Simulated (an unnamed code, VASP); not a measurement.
# VCo: VASP beside the unnamed code

```
CELL_PARAMETERS angstrom
2.89043 0.00000 0.00000
0.00000 2.89043 0.00000
0.00000 0.00000 2.89043
ATOMIC_POSITIONS crystal
V 0.00000 0.00000 0.00000
Co 0.50000 0.50000 0.50000
```

Alike in both runs: task single point; functional BLYP; k mesh 10 × 10 × 10; collinear spin.

|  | VASP | unnamed code |
| --- | --- | --- |
| version | VASP 6.6.1 | unnamed code |
| potentials or method | VASP PAW PBE potentials, release 64 (V_sv, Co), cutoff 600 eV | plane waves, PAW |
| occupations | fermi-dirac, width 0.1 eV | fermi-dirac |
| valence electrons in the cell | 22 | 30 |

The unnamed code gave:

```
pressure (GPa)                                                : 8.7
net moment per atom (μB)                                      : 0.93
size of the moment on the site where the two differ most (μB) : 0.63
```

Q: Estimate VASP's values.

A: Pressure (GPa): 8.8; net moment per atom (μB): 0.92; size of the moment on the site where the two differ most (μB): 0.67.

VASP's potentials were made for PBE, not for BLYP. Site moments also hang on the region over which each program counts them. VASP's potentials hold 22 valence electrons a cell and the unnamed code's 30, so a difference there can come from the potentials and not from the codes. The unnamed code's warnings: given moment on shells.
